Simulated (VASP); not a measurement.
# Fe (P6_3/mmc) in VASP: notebook

The runs below take Fe through single point, with PBE, r2SCAN.

Everything below comes from runs of VASP 6.6.1. Logs are shortened: lines on timing, memory, paths and dates and some standing lists are left out, and cuts for length are marked.

## 1. The cell of the first run

It takes space group P6_3/mmc (No. 194, hexagonal). Conventional cell: a = 2.534 Å, b = 2.534 Å, c = 4.359 Å, α = 90.00°, β = 90.00°, γ = 120.00°. Within 3.3 Å of Fe (site symmetry -6m2) lie 12 Fe at 2.53 to 2.62 Å.

This isn't the form of Fe at room conditions, which is bcc.

## 2. Single point, PBE, collinear spin, ferromagnetic start

Contents of INCAR:

```
SYSTEM = Fe
PREC = Accurate
ENCUT = 520
EDIFF = 1E-6
ISMEAR = 0
SIGMA = 0.05
LREAL = .FALSE.
LASPH = .TRUE.
NELM = 150
ALGO = Normal
ISIF = 2
LWAVE = .FALSE.
LCHARG = .FALSE.
ISPIN = 2
MAGMOM = 2.5 2.5
LORBIT = 11
LMAXMIX = 4
GGA = PE
NBANDS = 19
```

Contents of KPOINTS:

```
regular mesh
0
G
  8 8 6
  0 0 0
```

Contents of POSCAR:

```
Fe
1.0
    2.5339981910      0.0000000000      0.0000000000
   -1.2669990955      2.1945068066      0.0000000000
    0.0000000000      0.0000000000      4.3588617566
Fe
2
Direct
    0.3333333333      0.6666666667      0.7500000000
    0.6666666667      0.3333333333      0.2500000000
```

Potentials or basis: VASP PAW PBE potentials, release 64 (Fe).

On the command line:

```console
cat potpaw_PBE.64/Fe/POTCAR > POTCAR
mpirun -np 1 vasp_std > vasp.out
```

OUTCAR:

```text
SYSTEM = Fe
   PREC = Accurate
   ENCUT = 520
   EDIFF = 1E-6
   ISMEAR = 0
   LREAL = .FALSE.
   LASPH = .TRUE.
   NELM = 150
   ISIF = 2
   ISPIN = 2
   LORBIT = 11
   GGA = PE

 ion  position               nearest neighbor table
   1  0.333  0.667  0.750-   2 2.62   2 2.62   2 2.62   2 2.62   2 2.62   2 2.62
   2  0.667  0.333  0.250-   1 2.62   1 2.62   1 2.62   1 2.62   1 2.62   1 2.62

  LATTYP: Found a hexagonal cell.
 ALAT       =     2.5339981910
 C/A-ratio  =     1.7201518818

  Lattice vectors:

 A1 = (   2.5339981910,   0.0000000000,   0.0000000000)
 A2 = (  -1.2669990955,   2.1945068066,   0.0000000000)
 A3 = (   0.0000000000,   0.0000000000,   4.3588617566)

Analysis of symmetry for initial positions (statically):
=====================================================================
 Subroutine PRICEL returns:
 Original cell was already a primitive cell.

 Routine SETGRP: Setting up the symmetry group for a
 hexagonal supercell.

 Subroutine GETGRP returns: Found 24 space group operations
 (whereof 12 operations were pure point group operations)
 out of a pool of 24 trial point group operations.

The static configuration has the point symmetry D_3d.
 The point group associated with its full space group is D_6h.

Analysis of symmetry for dynamics (positions and initial velocities):
=====================================================================
 Subroutine PRICEL returns:
 Original cell was already a primitive cell.

 Routine SETGRP: Setting up the symmetry group for a
 hexagonal supercell.

 Subroutine GETGRP returns: Found 24 space group operations
 (whereof 12 operations were pure point group operations)
 out of a pool of 24 trial point group operations.

The dynamic configuration has the point symmetry D_3d.
 The point group associated with its full space group is D_6h.

Analysis of structural, dynamic, and magnetic symmetry:
=====================================================================
 Subroutine PRICEL returns:
 Original cell was already a primitive cell.

 Routine SETGRP: Setting up the symmetry group for a
 hexagonal supercell.

 Subroutine GETGRP returns: Found 24 space group operations
 (whereof 12 operations were pure point group operations)
 out of a pool of 24 trial point group operations.

The overall configuration has the point symmetry D_3d.
 The point group associated with its full space group is D_6h.

 Subroutine INISYM returns: Found 24 space group operations
 (whereof 12 operations are pure point group operations),
 and found     1 'primitive' translations

----------------------------------------------------------------------------------------

                                     Primitive cell

  volume of cell :      24.2391

  direct lattice vectors                    reciprocal lattice vectors
     2.533998191  0.000000000  0.000000000     0.394633273  0.227841626  0.000000000
    -1.266999095  2.194506807  0.000000000     0.000000000  0.455683253  0.000000000
     0.000000000  0.000000000  4.358861757     0.000000000  0.000000000  0.229417691

  length of vectors
     2.533998191  2.533998191  4.358861757     0.455683253  0.455683253  0.229417691

  position of ions in fractional coordinates (direct lattice)
     0.333333333  0.666666667  0.750000000
     0.666666667  0.333333333  0.250000000

  ion indices of the primitive-cell ions
   primitive index   ion index
                 1           1
                 2           2

----------------------------------------------------------------------------------------

 KPOINTS: regular mesh

Automatic generation of k-mesh.
 Grid dimensions read from file:
 generate k-points for:    8    8    6

 Generating k-lattice:

  Cartesian coordinates                     Fractional coordinates (reciprocal lattice)
     0.049329159  0.028480203  0.000000000     0.125000000 -0.000000000  0.000000000
     0.000000000  0.056960407  0.000000000     0.000000000  0.125000000  0.000000000
     0.000000000  0.000000000  0.038236282     0.000000000  0.000000000  0.166666667

  Length of vectors
     0.056960407  0.056960407  0.038236282

  Shift w.r.t. Gamma in fractional coordinates (k-lattice)
     0.000000000  0.000000000  0.000000000

 Subroutine IBZKPT returns following result:
 ===========================================

 Found     40 irreducible k-points:

 Following reciprocal coordinates:
            Coordinates               Weight
  0.000000  0.000000  0.000000      1.000000
  0.125000  0.000000  0.000000      6.000000
  0.250000  0.000000  0.000000      6.000000
  0.375000  0.000000  0.000000      6.000000
  0.500000  0.000000  0.000000      3.000000
  0.125000  0.125000  0.000000      6.000000
[... 16 lines left out ...]
  0.250000  0.000000  0.333333     12.000000
  0.375000  0.000000  0.333333     12.000000
 [... further k-points ...]
   k-points           NKPTS =     40   k-points in BZ     NKDIM =     40   number of bands    NBANDS=     19
   number of dos      NEDOS =    301   number of ions     NIONS =      2
   total plane-waves  NPLWV =  12800
   dimension x,y,z NGX =    20 NGY =   20 NGZ =   32
   dimension x,y,z NGXF=    40 NGYF=   40 NGZF=   64
   ions per type =               2
   NGX,Y,Z   is equivalent  to a cutoff of  13.12, 13.12, 12.20 a.u.
   NGXF,Y,Z  is equivalent  to a cutoff of  26.24, 26.24, 24.41 a.u.
 SYSTEM =  Fe
   PREC   = accura    normal or accurate (medium, high low for compatibility)
   ISTART =      0    job   : 0-new  1-cont  2-samecut
   ICHARG =      2    charge: 1-file 2-atom 10-const
   ISPIN  =      2    spin polarized calculation?
   LNONCOLLINEAR =      F non collinear calculations
   LSORBIT =      F    spin-orbit coupling
   LASPH  =      T    aspherical Exc in radial PAW
   ENCUT  =  520.0 eV  38.22 Ry    6.18 a.u.   4.71  4.71  8.10*2*pi/ulx,y,z
   NELM   =    150;   NELMIN=  2; NELMDL= -5     # of ELM steps
   EDIFF  = 0.1E-05   stopping-criterion for ELM
   LREAL  =      F    real-space projection
   EDIFFG = 0.1E-04   stopping-criterion for IOM
   NSW    =      0    number of steps for IOM
   IBRION =     -1    ionic relax: 0-MD 1-quasi-New 2-CG
   NFREE  =      0    steps in history (QN), initial steepest desc. (CG)
   ISIF   =      2    stress and relaxation
   ISYM   =      2    0-nonsym 1-usesym 2-fastsym
   POTIM  = 0.5000    time-step for ionic-motion
   TEBEG  =    0.0;   TEEND  =   0.0 temperature during run
   PSTRESS=    0.0 pullay stress
   NELECT =      16.0000    total number of electrons
   NUPDOWN=      -1.0000    fix difference up-down
   EMIN   =  10.00;   EMAX   =-10.00  energy-range for DOS
   EFERMI =   0.00;   METHOD = LEGACY
   ISMEAR =     0;   SIGMA  =   0.05  broadening in eV -4-tet -1-fermi 0-gaus
   EFERMI_NEDOS =   21; number of points for ismear=-14 and -15
   IALGO  =     38    algorithm
   IMIX   =      4    mixing-type and parameters
     AMIX     =   0.40;   BMIX     =  1.00
     AMIX_MAG =   1.60;   BMIX_MAG =  1.00
  volume/ion in A,a.u.               =      12.12        81.79
  Fermi-wavevector in a.u.,A,eV,Ry     =   1.425420  2.693652 27.644602  2.031821
  Thomas-Fermi vector in A             =   2.545806
   LORBIT       =     11    0 simple, 1 ext, 2 COOP (PROOUT), +10 PAW based schemes
   GGA     = PE    functional components
   LHFCALC =     F    Hartree Fock is set to
   AEXX    =    0.0000 exact exchange contribution
   IVDW    =     0    specifies the selected vdW correction
   LEPSILON=     F    determine dielectric tensor
   LRPA    =     F    only Hartree local field effects (RPA)
 spin polarized calculation
 Gauss-broadening in eV      SIGMA  =   0.05
  energy-cutoff  :      520.00
  volume of cell :       24.24
 maximum number of plane-waves:       665
 NGX is ok and might be reduce to    20
   NGX =  9   NGY =  9   NGZ = 17

 number of electron      15.9999991 magnetization       5.2489460

 Free energy of the ion-electron system (eV)
  ---------------------------------------------------
  ext. energy  EPLUGINS =         0.00000000
  ---------------------------------------------------
  free energy    TOTEN  =       -16.09653957 eV

  energy without entropy =      -16.09430359  energy(sigma->0) =      -16.09542158

 E-fermi :   5.4519     XC(G=0): -12.7303

 val. band max:        5.4006148260   @ k =   0.3750   0.1250   0.5000
 cond. band min:       5.4649129629   @ k =   0.3750   0.0000   0.0000
 fundamental gap:      0.0642981369
 Fermi energy:         5.4518972998

 spin component 1

 k-point     1 :       0.0000    0.0000    0.0000
  band No.  band energies     occupation
      1      -2.9372      1.00000
      2       0.5819      1.00000
      3       2.8553      1.00000
      4       3.0728      1.00000
      5       3.0728      1.00000
      6       3.3140      1.00000
[... 11 lines left out ...]
     18      29.5520      0.00000
     19      30.6530      0.00000
[... 485 lines left out ...]
 k-point    24 :       0.3750    0.0000    0.3333
  band No.  band energies     occupation
      1       0.5154      1.00000
      2       0.9973      1.00000
      3       1.7498      1.00000
      4       2.0672      1.00000
      5       3.4621      1.00000
      6       3.5528      1.00000
[... 11 lines left out ...]
     18      25.8037      0.00000
     19      25.9351      0.00000

 [... further k-points ...]

 spin component 2

 k-point     1 :       0.0000    0.0000    0.0000
  band No.  band energies     occupation
      1      -2.6412      1.00000
      2       1.8691      1.00000
      3       4.9286      1.00000
      4       5.0014      1.00000
      5       5.5435      0.00477
      6       5.5435      0.00477
[... 11 lines left out ...]
     18      30.4356      0.00000
     19      31.3642      0.00000
[... 485 lines left out ...]
 k-point    24 :       0.3750    0.0000    0.3333
  band No.  band energies     occupation
      1       1.6686      1.00000
      2       2.5446      1.00000
      3       3.6813      1.00000
      4       4.1957      1.00000
      5       5.3386      0.99933
      6       5.8875      0.00000
[... 11 lines left out ...]
     18      26.5337      0.00000
     19      26.6034      0.00000

 [... further k-points ...]
[... 5 lines left out ...]
  --------------------------------------------------------------------------------------
  -------------------------------------------------------------------------------------
  Total       -0.0384004     -0.0384004     -0.0059811      0.0000000     -0.0000000     -0.0000000
  in kB       -2.5382230     -2.5382230     -0.3953410      0.0000000     -0.0000000     -0.0000000
  external PRESSURE =      -1.8239290 kB  Pullay stress =       0.0000000 kB

 VOLUME and BASIS-vectors are now :
 -----------------------------------------------------------------------------
  energy-cutoff  :      520.00
  volume of cell :       24.24
      direct lattice vectors                 reciprocal lattice vectors
     2.533998191  0.000000000  0.000000000     0.394633273  0.227841626  0.000000000
    -1.266999095  2.194506807  0.000000000     0.000000000  0.455683253  0.000000000
     0.000000000  0.000000000  4.358861757     0.000000000  0.000000000  0.229417691

 POSITION                                       TOTAL-FORCE (eV/Angst)
 -----------------------------------------------------------------------------------
     -0.00000      1.46300      3.26915        -0.000000      0.000000      0.000000
      1.26700      0.73150      1.08972         0.000000     -0.000000      0.000000
 -----------------------------------------------------------------------------------
    total drift:                                0.000000     -0.000000     -0.000000

  FREE ENERGIE OF THE ION-ELECTRON SYSTEM (eV)
  ---------------------------------------------------
  free  energy   TOTEN  =       -16.0965395663 eV

  energy  without entropy=      -16.0943035872  energy(sigma->0) =      -16.09542158

 total charge

# of ion       s       p       d       tot
------------------------------------------
    1        0.472   0.482   6.199   7.153
    2        0.472   0.482   6.199   7.153
--------------------------------------------------
tot          0.943   0.964  12.399  14.306

 magnetization (x)

# of ion       s       p       d       tot
------------------------------------------
    1       -0.015  -0.032   2.659   2.612
    2       -0.015  -0.032   2.659   2.612
--------------------------------------------------
tot         -0.030  -0.064   5.318   5.223
```

It took 19 s on 1 thread of Intel Xeon 6975P-C (Granite Rapids), shared host; peak memory 0.16 GiB.

What came out:

```
Free energy                                           : -16.0965 eV
Pressure                                              : -0.2 GPa
Net moment                                            : 5.25 μB per cell
Site moments                                          : Fe +2.61 μB
Valence electrons inside the program's atomic spheres : Fe 7.15
```

Stress tensor (GPa, compression positive):
```
-0.25  0.00  0.00
 0.00 -0.25  0.00
 0.00  0.00 -0.04
```

Levels at points of the mesh, in eV from the Fermi level:
Spin up:
```
           k point  band 8  band 9  band 10  band 11  band 12  band 13  band 14  band 15
(0.00, 0.00, 0.00)   -1.65   -1.65    -0.80    -0.80    -0.71     5.25    21.31    21.92
(0.50, 0.00, 0.00)   -0.68   -0.38    -0.28     1.47     3.39     8.69     9.28    11.61
(0.00, 0.00, 0.50)   -2.40   -1.07    -1.07    -1.07    -1.07    12.60    12.60    21.94
(0.50, 0.00, 0.50)   -0.84   -0.32    -0.32     1.55     1.55     6.99     6.99    17.22
```
Spin down:
| k point | band 1 | band 2 | band 3 | band 4 | band 5 | band 6 | band 7 | band 8 | band 9 | band 10 |
| --- | --- | --- | --- | --- | --- | --- | --- | --- | --- | --- |
| (0.00, 0.00, 0.00) | -8.09 | -3.58 | -0.52 | -0.45 | 0.09 | 0.09 | 0.39 | 0.39 | 1.27 | 1.27 |
| (0.50, 0.00, 0.00) | -3.04 | -2.71 | -2.32 | -1.07 | -0.19 | 0.05 | 0.30 | 2.42 | 2.43 | 2.55 |
| (0.00, 0.00, 0.50) | -6.09 | -6.09 | -0.97 | -0.97 | 0.10 | 0.10 | 0.10 | 0.10 | 1.93 | 1.93 |
| (0.50, 0.00, 0.50) | -3.10 | -3.10 | -1.58 | -1.58 | 0.87 | 0.87 | 1.24 | 1.24 | 2.50 | 2.50 |

## 3. Single point, r2SCAN

This run uses another cell than the first one, of 12.26 Å³/atom.

Contents of POSCAR:

```
Fe
1.0
    2.5407632307      0.0000000000      0.0000000000
   -1.2703816153      2.2003655028      0.0000000000
    0.0000000000      0.0000000000      4.3862409167
Fe
2
Direct
    0.3333333333      0.6666666667      0.7500000000
    0.6666666667      0.3333333333      0.2500000000
```

Contents of INCAR.step1:

```
SYSTEM = Fe
ALGO = Normal
EDIFF = 1E-4
ENCUT = 520
GGA = PE
ISMEAR = 0
LASPH = .True.
LCHARG = .False.
LREAL = .False.
LWAVE = .True.
NBANDS = 15
NELM = 100
PREC = Accurate
SIGMA = 0.05
```

Contents of INCAR.step2:

```
SYSTEM = Fe
ALGO = Normal
EDIFF = 1E-6
ENCUT = 520
ISIF = 2
ISMEAR = 0
ISTART = 1
LASPH = .True.
LCHARG = .False.
LMIXTAU = .True.
LREAL = .False.
LWAVE = .False.
METAGGA = R2SCAN
NBANDS = 15
NELM = 100
PREC = Accurate
SIGMA = 0.05
```

Contents of KPOINTS:

```
k-points
0
Gamma
  18 18 10
  0 0 0
```

Potentials or basis: VASP PAW PBE potentials, release 64 (Fe).

On the command line:

```console
cat potpaw_PBE.64/Fe/POTCAR > POTCAR
cp INCAR.step1 INCAR
mpirun -np 1 vasp_std > vasp.out
cp INCAR.step2 INCAR
mpirun -np 1 vasp_std > vasp.out
```

It took 2 min on 1 thread of Intel Xeon 6975P-C (Granite Rapids), shared host; peak memory 0.2 GiB.

Results (log left out):

```
Free energy            : -26.5112 eV
Pressure               : -40.7 GPa
Band gap on the k mesh : zero (bands 8 and 9 overlap by 1.30 eV)
```

Stress tensor (GPa, compression positive):
```
-33.22   0.00   0.00
  0.00 -33.22   0.00
  0.00   0.00 -55.68
```

Levels at points of the mesh, in eV from the Fermi level:
```csv
k point,band 4,band 5,band 6,band 7,band 8,band 9,band 10,band 11,band 12,band 13
"(0.00, 0.00, 0.00)",-1.25,-1.25,-0.99,-0.99,-0.47,-0.33,-0.33,0.56,0.56,6.22
"(0.50, 0.00, 0.00)",-1.48,-1.46,-1.17,-1.08,0.68,0.87,0.97,2.31,4.24,9.57
"(0.00, 0.00, 0.50)",-1.96,-1.25,-1.25,-1.25,-1.25,0.26,0.26,0.26,0.26,13.53
"(0.50, 0.00, 0.50)",-2.68,-0.33,-0.33,0.13,0.13,0.93,0.93,2.16,2.16,8.05
```

Caveat: the stress differs along the axes, from -56 to -33 GPa; the PAW data sets were made with another functional, which shifts forces and pressure a little; the run has no spin polarisation.

The gap in the log of VASP goes by the Fermi energy; the results here count the filled bands.